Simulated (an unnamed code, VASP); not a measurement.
# ScAl3As4: VASP beside the unnamed code

```xyz
8
Lattice="-2.6750 2.6750 5.3500 2.6750 -2.6750 5.3500 2.6750 2.6750 -5.3500" Properties=species:S:1:pos:R:3 pbc="T T T"
Sc    0.0000    0.0000    0.0000
Al    2.6750    0.0000    2.6750
Al    0.0000    2.6750    2.6750
Al    0.0000    0.0000    5.3500
As    1.3642   -1.3642    6.7410
As   -1.3643    1.3643    6.7410
As    1.3107    1.3107   -1.3910
As    1.3642    1.3642    3.9590
```

Alike in both runs: task relaxation of cell and atoms; functional PBE; k mesh 4 × 4 × 4; occupations gaussian, width 0.2 eV; no spin polarisation.

|  | VASP | unnamed code |
| --- | --- | --- |
| version | VASP 6.6.1 | unnamed code |
| potentials or method | VASP PAW PBE potentials, release 64 (Sc_sv, Al, As) | scalar-relativistic, plane waves, PAW |
| plane-wave cutoff (eV) | 600 | 420 |
| valence electrons in the cell | 40 | 80 |

|  | VASP | unnamed code | unnamed code less VASP |
| --- | --- | --- | --- |
| gap on the k mesh at the Fermi level, each at its own relaxed structure (eV) | 1.58 | 1.62 | +0.045 |
| relaxed volume (Å³/atom) | 24.74 | 24.60 | -0.143 |
| relaxed length of the cell vector where the two differ most in proportion (Å) | 7.160 | 7.121 | -0.0389 |

VASP's potentials hold 40 valence electrons a cell and the unnamed code's 80, so a difference there can come from the potentials and not from the codes.

Noted on VASP's run: the volume moved by over 15 %.

Time and hardware:

|  | VASP | unnamed code |
| --- | --- | --- |
| wall time | not given | 94 s |
| run on | 1 core | 1 thread |
| processor | Intel Xeon Platinum 8259CL (Skylake/Cascade Lake) | Arm Neoverse N1 |
| launch command | `mpirun -np 1 vasp_std > vasp.out` | `dft run input.yaml --threads 1 --pin off --max-ram 2560MiB --backend cpu --events-out ev --progress --plain --runs-dir out` |

Each time is that of a single run on a shared host, so it is rough. The unnamed code's time covers its whole relaxation, of 5 steps. The unnamed code was a development build. These times show the scale of the cost.
